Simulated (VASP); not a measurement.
# BiS (F-43m) in VASP: single point with PBE

Aim: the single point of BiS with PBE.

Everything below comes from runs of VASP 6.6.1. Logs are shortened: lines on timing, memory, paths and dates and some standing lists are left out, and cuts for length are marked.

### Step 1. The cell of the first run

Symmetry: F-43m, No. 216, cubic system. Conventional cell: a = 6.400 Å, b = 6.400 Å, c = 6.400 Å, α = 90.00°, β = 90.00°, γ = 90.00°. Bi (site symmetry -43m) has 4 S at 2.77 Å within 3.7 Å. S (site symmetry -43m) has 4 Bi at 2.77 Å within 3.7 Å.

### Step 2. Single point, PBE

Contents of INCAR:

```
ALGO = Normal
EDIFF = 1E-6
ENCUT = 500
GGA = PE
GGA_COMPAT = False
ISIF = 2
ISMEAR = -1
LASPH = True
LCHARG = True
LELF = True
LREAL = False
LVHAR = True
LWAVE = False
NBANDS = 18
NELM = 120
PREC = Accurate
SIGMA = 0.1
```

Contents of KPOINTS:

```
k-points
0
Gamma
  9 9 9
```

Contents of POSCAR:

```
BiS
1.0
    0.0000000000      3.1999810000      3.1999810000
    3.1999810000      0.0000000000      3.1999810000
    3.1999810000      3.1999810000      0.0000000000
Bi S
1 1
Direct
    0.0000000000      0.0000000000      0.0000000000
    0.2500000000      0.2500000000      0.2500000000
```

Potentials or basis: VASP PAW PBE potentials, release 64 (Bi_d, S).

Launch:

```sh
cat potpaw_PBE.64/Bi_d/POTCAR potpaw_PBE.64/S/POTCAR > POTCAR
mpirun -np 1 vasp_std > vasp.out
```

OUTCAR:

```text
EDIFF = 1E-6
   ENCUT = 500
   GGA = PE
   ISIF = 2
   ISMEAR = -1
   LASPH = True
   LREAL = False
   NELM = 120
   PREC = Accurate

 ion  position               nearest neighbor table
   1  0.000  0.000  0.000-   2 2.77   2 2.77   2 2.77   2 2.77
   2  0.250  0.250  0.250-   1 2.77   1 2.77   1 2.77   1 2.77

  LATTYP: Found a face centered cubic cell.
 ALAT       =     6.3999620000

  Lattice vectors:

 A1 = (   0.0000000000,   3.1999810000,   3.1999810000)
 A2 = (   3.1999810000,   0.0000000000,   3.1999810000)
 A3 = (   3.1999810000,   3.1999810000,   0.0000000000)

Analysis of symmetry for initial positions (statically):
=====================================================================
 Subroutine PRICEL returns:
 Original cell was already a primitive cell.

 Routine SETGRP: Setting up the symmetry group for a
 face centered cubic supercell.

 Subroutine GETGRP returns: Found 24 space group operations
 (whereof 24 operations were pure point group operations)
 out of a pool of 48 trial point group operations.

The static configuration has the point symmetry T_d .

Analysis of symmetry for dynamics (positions and initial velocities):
=====================================================================
 Subroutine PRICEL returns:
 Original cell was already a primitive cell.

 Routine SETGRP: Setting up the symmetry group for a
 face centered cubic supercell.

 Subroutine GETGRP returns: Found 24 space group operations
 (whereof 24 operations were pure point group operations)
 out of a pool of 48 trial point group operations.

The dynamic configuration has the point symmetry T_d .

 Subroutine INISYM returns: Found 24 space group operations
 (whereof 24 operations are pure point group operations),
 and found     1 'primitive' translations

----------------------------------------------------------------------------------------

                                     Primitive cell

  volume of cell :      65.5348

  direct lattice vectors                    reciprocal lattice vectors
     0.000000000  3.199981000  3.199981000    -0.156250928  0.156250928  0.156250928
     3.199981000  0.000000000  3.199981000     0.156250928 -0.156250928  0.156250928
     3.199981000  3.199981000  0.000000000     0.156250928  0.156250928 -0.156250928

  length of vectors
     4.525456530  4.525456530  4.525456530     0.270634546  0.270634546  0.270634546

  position of ions in fractional coordinates (direct lattice)
     0.000000000  0.000000000  0.000000000
     0.250000000  0.250000000  0.250000000

  ion indices of the primitive-cell ions
   primitive index   ion index
                 1           1
                 2           2

----------------------------------------------------------------------------------------

 KPOINTS: k-points

Automatic generation of k-mesh.
 Grid dimensions read from file:
 generate k-points for:    9    9    9

 Generating k-lattice:

  Cartesian coordinates                     Fractional coordinates (reciprocal lattice)
    -0.017361214  0.017361214  0.017361214     0.111111111  0.000000000  0.000000000
     0.017361214 -0.017361214  0.017361214     0.000000000  0.111111111  0.000000000
     0.017361214  0.017361214 -0.017361214     0.000000000  0.000000000  0.111111111

  Length of vectors
     0.030070505  0.030070505  0.030070505

  Shift w.r.t. Gamma in fractional coordinates (k-lattice)
     0.000000000  0.000000000  0.000000000

 Subroutine IBZKPT returns following result:
 ===========================================

 Found     35 irreducible k-points:

 Following reciprocal coordinates:
            Coordinates               Weight
  0.000000  0.000000  0.000000      1.000000
  0.111111  0.000000  0.000000      8.000000
  0.222222  0.000000  0.000000      8.000000
  0.333333  0.000000  0.000000      8.000000
  0.444444  0.000000  0.000000      8.000000
  0.111111  0.111111  0.000000      6.000000
[... 16 lines left out ...]
 -0.333333  0.333333  0.000000     12.000000
  0.444444  0.444444  0.000000      6.000000
 [... further k-points ...]
   k-points           NKPTS =     35   k-points in BZ     NKDIM =     35   number of bands    NBANDS=     18
   number of dos      NEDOS =    301   number of ions     NIONS =      2
   total plane-waves  NPLWV =  46656
   dimension x,y,z NGX =    36 NGY =   36 NGZ =   36
   dimension x,y,z NGXF=    72 NGYF=   72 NGZF=   72
   ions per type =               1   1
   NGX,Y,Z   is equivalent  to a cutoff of  13.22, 13.22, 13.22 a.u.
   NGXF,Y,Z  is equivalent  to a cutoff of  26.45, 26.45, 26.45 a.u.
 SYSTEM =  unknown system
   PREC   = accura    normal or accurate (medium, high low for compatibility)
   ISTART =      0    job   : 0-new  1-cont  2-samecut
   ICHARG =      2    charge: 1-file 2-atom 10-const
   ISPIN  =      1    spin polarized calculation?
   LNONCOLLINEAR =      F non collinear calculations
   LSORBIT =      F    spin-orbit coupling
   LASPH  =      T    aspherical Exc in radial PAW
   ENCUT  =  500.0 eV  36.75 Ry    6.06 a.u.   8.25  8.25  8.25*2*pi/ulx,y,z
   NELM   =    120;   NELMIN=  2; NELMDL= -5     # of ELM steps
   EDIFF  = 0.1E-05   stopping-criterion for ELM
   LREAL  =      F    real-space projection
   EDIFFG = 0.1E-04   stopping-criterion for IOM
   NSW    =      0    number of steps for IOM
   IBRION =     -1    ionic relax: 0-MD 1-quasi-New 2-CG
   NFREE  =      0    steps in history (QN), initial steepest desc. (CG)
   ISIF   =      2    stress and relaxation
   ISYM   =      2    0-nonsym 1-usesym 2-fastsym
   POTIM  = 0.5000    time-step for ionic-motion
   TEBEG  =    0.0;   TEEND  =   0.0 temperature during run
   PSTRESS=    0.0 pullay stress
   NELECT =      21.0000    total number of electrons
   NUPDOWN=      -1.0000    fix difference up-down
   EMIN   =  10.00;   EMAX   =-10.00  energy-range for DOS
   EFERMI =   0.00;   METHOD = LEGACY
   ISMEAR =    -1;   SIGMA  =   0.10  broadening in eV -4-tet -1-fermi 0-gaus
   EFERMI_NEDOS =   21; number of points for ismear=-14 and -15
   IALGO  =     38    algorithm
   IMIX   =      4    mixing-type and parameters
     AMIX     =   0.40;   BMIX     =  1.00
     AMIX_MAG =   1.60;   BMIX_MAG =  1.00
  volume/ion in A,a.u.               =      32.77       221.13
  Fermi-wavevector in a.u.,A,eV,Ry     =   1.120273  2.117009 17.075469  1.255012
  Thomas-Fermi vector in A             =   2.256918
   LORBIT       =      0    0 simple, 1 ext, 2 COOP (PROOUT), +10 PAW based schemes
   GGA     = PE    functional components
   LHFCALC =     F    Hartree Fock is set to
   AEXX    =    0.0000 exact exchange contribution
   IVDW    =     0    specifies the selected vdW correction
   LEPSILON=     F    determine dielectric tensor
   LRPA    =     F    only Hartree local field effects (RPA)
 non-spin polarized calculation
  energy-cutoff  :      500.00
  volume of cell :       65.53
 maximum number of plane-waves:      1691
 NGX is ok and might be reduce to    36

 number of electron      21.0000006 magnetization

 Free energy of the ion-electron system (eV)
  ---------------------------------------------------
  ext. energy  EPLUGINS =         0.00000000
  ---------------------------------------------------
  free energy    TOTEN  =        -7.76263222 eV

  energy without entropy =       -7.72444199  energy(sigma->0) =       -7.74353711

 E-fermi :   5.1664     XC(G=0):  -8.6390

 val. band max:        5.1552732762   @ k =   0.3333   0.1111   0.0000
 cond. band min:       5.1772920962   @ k =   0.1111   0.0000   0.0000
 fundamental gap:      0.0220188200
 Fermi energy:         5.1664049245

 k-point     1 :       0.0000    0.0000    0.0000
  band No.  band energies     occupation
      1     -18.6936      2.00000
      2     -18.6936      2.00000
      3     -18.6936      2.00000
      4     -18.6723      2.00000
      5     -18.6723      2.00000
      6     -10.0057      2.00000
[... 10 lines left out ...]
     17      13.2719      0.00000
     18      13.2719      0.00000

 k-point     2 :       0.1111    0.0000    0.0000
  band No.  band energies     occupation
      1     -18.6943      2.00000
      2     -18.6927      2.00000
      3     -18.6927      2.00000
      4     -18.6722      2.00000
      5     -18.6722      2.00000
      6      -9.9191      2.00000
[... 10 lines left out ...]
     17      12.8582      0.00000
     18      14.1144      0.00000

 k-point     3 :       0.2222    0.0000    0.0000
  band No.  band energies     occupation
      1     -18.6959      2.00000
      2     -18.6907      2.00000
      3     -18.6907      2.00000
      4     -18.6717      2.00000
      5     -18.6717      2.00000
      6      -9.6748      2.00000
[... 10 lines left out ...]
     17      12.6549      0.00000
     18      15.6193      0.00000

 k-point     4 :       0.3333    0.0000    0.0000
  band No.  band energies     occupation
      1     -18.6977      2.00000
      2     -18.6889      2.00000
      3     -18.6889      2.00000
      4     -18.6707      2.00000
      5     -18.6707      2.00000
      6      -9.3333      2.00000
[... 10 lines left out ...]
     17      12.9919      0.00000
     18      15.6078      0.00000

 k-point     5 :       0.4444    0.0000    0.0000
  band No.  band energies     occupation
      1     -18.6990      2.00000
      2     -18.6881      2.00000
      3     -18.6881      2.00000
      4     -18.6698      2.00000
      5     -18.6698      2.00000
      6      -9.0469      2.00000
[... 10 lines left out ...]
     17      12.1599      0.00000
     18      14.3390      0.00000

 k-point     6 :       0.1111    0.1111    0.0000
  band No.  band energies     occupation
      1     -18.6956      2.00000
      2     -18.6919      2.00000
      3     -18.6919      2.00000
      4     -18.6728      2.00000
      5     -18.6716      2.00000
      6      -9.8896      2.00000
[... 10 lines left out ...]
     17      13.6039      0.00000
     18      13.6039      0.00000

 k-point     7 :       0.2222    0.1111    0.0000
  band No.  band energies     occupation
      1     -18.6973      2.00000
      2     -18.6901      2.00000
      3     -18.6897      2.00000
      4     -18.6730      2.00000
      5     -18.6709      2.00000
      6      -9.6955      2.00000
[... 10 lines left out ...]
     17      13.2900      0.00000
     18      14.6256      0.00000

 k-point     8 :       0.3333    0.1111    0.0000
  band No.  band energies     occupation
      1     -18.6986      2.00000
      2     -18.6885      2.00000
      3     -18.6878      2.00000
      4     -18.6725      2.00000
      5     -18.6700      2.00000
      6      -9.3782      2.00000
[... 10 lines left out ...]
     17      13.3332      0.00000
     18      15.3805      0.00000
[... 229 lines left out ...]
     17      13.6593      0.00000
     18      14.4135      0.00000

 k-point    20 :       0.3333    0.3333    0.0000
  band No.  band energies     occupation
      1     -18.7059      2.00000
      2     -18.6822      2.00000
      3     -18.6822      2.00000
      4     -18.6756      2.00000
      5     -18.6681      2.00000
      6      -9.0472      2.00000
[... 10 lines left out ...]
     17      15.0813      0.00000
     18      15.0814      0.00000

 k-point    21 :       0.4444    0.3333    0.0000
  band No.  band energies     occupation
      1     -18.7069      2.00000
      2     -18.6812      2.00000
      3     -18.6807      2.00000
      4     -18.6757      2.00000
      5     -18.6676      2.00000
      6      -8.7529      2.00000
[... 10 lines left out ...]
     17      14.2831      0.00000
     18      14.5609      0.00000

 k-point    22 :      -0.4444    0.3333    0.0000
  band No.  band energies     occupation
      1     -18.7052      2.00000
      2     -18.6823      2.00000
      3     -18.6806      2.00000
      4     -18.6746      2.00000
      5     -18.6683      2.00000
      6      -8.5467      2.00000
[... 10 lines left out ...]
     17      14.6033      0.00000
     18      14.6237      0.00000

 k-point    23 :      -0.3333    0.3333    0.0000
  band No.  band energies     occupation
      1     -18.7021      2.00000
      2     -18.6846      2.00000
      3     -18.6821      2.00000
      4     -18.6728      2.00000
      5     -18.6697      2.00000
      6      -8.6125      2.00000
[... 10 lines left out ...]
     17      14.5731      0.00000
     18      15.5059      0.00000

 k-point    24 :       0.4444    0.4444    0.0000
  band No.  band energies     occupation
      1     -18.7095      2.00000
      2     -18.6789      2.00000
      3     -18.6789      2.00000
      4     -18.6767      2.00000
      5     -18.6669      2.00000
      6      -8.5383      2.00000
[... 10 lines left out ...]
     17      13.9415      0.00000
     18      13.9415      0.00000

 [... further k-points ...]
[... 5 lines left out ...]
  --------------------------------------------------------------------------------------
  -------------------------------------------------------------------------------------
  Total        1.0921576      1.0921576      1.0921576      0.0000000      0.0000000      0.0000000
  in kB       26.7007639     26.7007639     26.7007639      0.0000000      0.0000000      0.0000000
  external PRESSURE =      26.7007639 kB  Pullay stress =       0.0000000 kB

 VOLUME and BASIS-vectors are now :
 -----------------------------------------------------------------------------
  energy-cutoff  :      500.00
  volume of cell :       65.53
      direct lattice vectors                 reciprocal lattice vectors
     0.000000000  3.199981000  3.199981000    -0.156250928  0.156250928  0.156250928
     3.199981000  0.000000000  3.199981000     0.156250928 -0.156250928  0.156250928
     3.199981000  3.199981000  0.000000000     0.156250928  0.156250928 -0.156250928

 POSITION                                       TOTAL-FORCE (eV/Angst)
 -----------------------------------------------------------------------------------
      0.00000      0.00000      0.00000        -0.000000     -0.000000     -0.000000
      1.59999      1.59999      1.59999         0.000000      0.000000      0.000000
 -----------------------------------------------------------------------------------
    total drift:                               -0.000000     -0.000000     -0.000000

  FREE ENERGIE OF THE ION-ELECTRON SYSTEM (eV)
  ---------------------------------------------------
  free  energy   TOTEN  =        -7.7626322186 eV

  energy  without entropy=       -7.7244419944  energy(sigma->0) =       -7.74353711
```

Wall time 74 s (1 thread of Intel Xeon 8259CL, shared host); peak memory 0.22 GiB.

What came out:

- Free energy: -7.7626 eV
- Pressure: 2.7 GPa
- Band gap on the k mesh: zero (an odd number of electrons rules out a gap without spin polarisation)

Levels at points of the mesh, in eV from the Fermi level:
```
           k point  band 9  band 10  band 11  band 12  band 13  band 14
(0.00, 0.00, 0.00)   -3.73    -3.73     0.04     0.04     0.04     3.45
```

Caveat: spin-orbit coupling is left out, which moves the levels of the heavy elements; an odd number of electrons without spin polarisation forces a metal; a magnetic or distorted state may lie lower.

The gap in the log of VASP goes by the Fermi energy; the results here count the filled bands.